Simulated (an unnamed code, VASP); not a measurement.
## One calculation of CaF2, two programs

Contents of POSCAR:

```
CaF2
1.0
    0.0000000000      2.7195929726      2.7195929726
    2.7195929726      0.0000000000      2.7195929726
    2.7195929726      2.7195929726      0.0000000000
Ca F
1 2
Direct
    0.0000000000      0.0000000000      0.0000000000
    0.2500000000      0.2500000000      0.2500000000
    0.7500000000      0.7500000000      0.7500000000
```

Contents of INCAR.step1:

```
SYSTEM = CaF2
  PREC = Accurate
  ENCUT = 660
  ISMEAR = 0
  SIGMA = 0.01
  LREAL = .FALSE.
  LASPH = .TRUE.
  NELM = 120
  NBANDS = 19
  GGA = PE
  ALGO = Normal
  EDIFF = 1E-5
  LWAVE = .TRUE.
  LCHARG = .FALSE.
  GGA_COMPAT = .FALSE.
```

The input INCAR.step2:

```
SYSTEM = CaF2
  PREC = Accurate
  ENCUT = 660
  EDIFF = 1E-6
  ISMEAR = 0
  SIGMA = 0.01
  LREAL = .FALSE.
  LASPH = .TRUE.
  NELM = 120
  ALGO = Normal
  ISIF = 2
  LWAVE = .FALSE.
  LCHARG = .TRUE.
  METAGGA = R2SCAN
  LMIXTAU = .TRUE.
  LELF = .TRUE.
  LVHAR = .TRUE.
  NBANDS = 19
  ISTART = 1
  GGA_COMPAT = .FALSE.
```

File KPOINTS:

```
Automatic mesh
0
G
  6 6 6
  0 0 0
```

Input for the unnamed code:

```yaml
crystal:
  lattice:
    - [0.0, 2.7195929726, 2.7195929726]
    - [2.7195929726, 0.0, 2.7195929726]
    - [2.7195929726, 2.7195929726, 0.0]
  atoms:
    - { symbol: Ca, position: [0.0, 0.0, 0.0] }
    - { symbol: F, position: [0.25, 0.25, 0.25] }
    - { symbol: F, position: [0.75, 0.75, 0.75] }
kpoints:
  mp_grid: { grid: [6, 6, 6] }
hamiltonian:
  xc: r2scan
scf:
  occupations: { method: fixed }
  n_extra_bands: 4
output:
  forces: true
  stress: true
  eigenvalues: true
```

Alike in both runs: task single point; functional r2SCAN; k mesh 6 × 6 × 6; no spin polarisation.

|  | VASP | unnamed code |
| --- | --- | --- |
| version | VASP 6.6.1 | unnamed code |
| potentials or method | VASP PAW PBE potentials, release 64 (Ca_sv, F) | plane waves, PAW |
| plane-wave cutoff (eV) | 660 | 500 |
| occupations | gaussian, width 0.01 eV | fixed |
| valence electrons in the cell | 24 | 24 |

The unnamed code gave:

- gap on the k mesh at the Fermi level (eV): 8.03
- pressure (GPa): 0.0

Problem. Estimate VASP's values.

Solution. gap on the k mesh at the Fermi level (eV): 8.03; pressure (GPa): 0.4.

VASP's potentials were made for PBE, not for r2SCAN.

Run times:

- unnamed code: 1.9 s of wall time on 2 threads of an Intel Xeon Platinum 8259CL (Skylake/Cascade Lake), started by `dft run input.yaml --threads 2 --pin off --max-ram 3686MiB --backend cpu --events-out ev --progress --plain --runs-dir out`.

Each run was timed once on a shared host, so it is rough. A time includes anything else that the run computed. The unnamed code was a development build. These times show the scale of the cost.
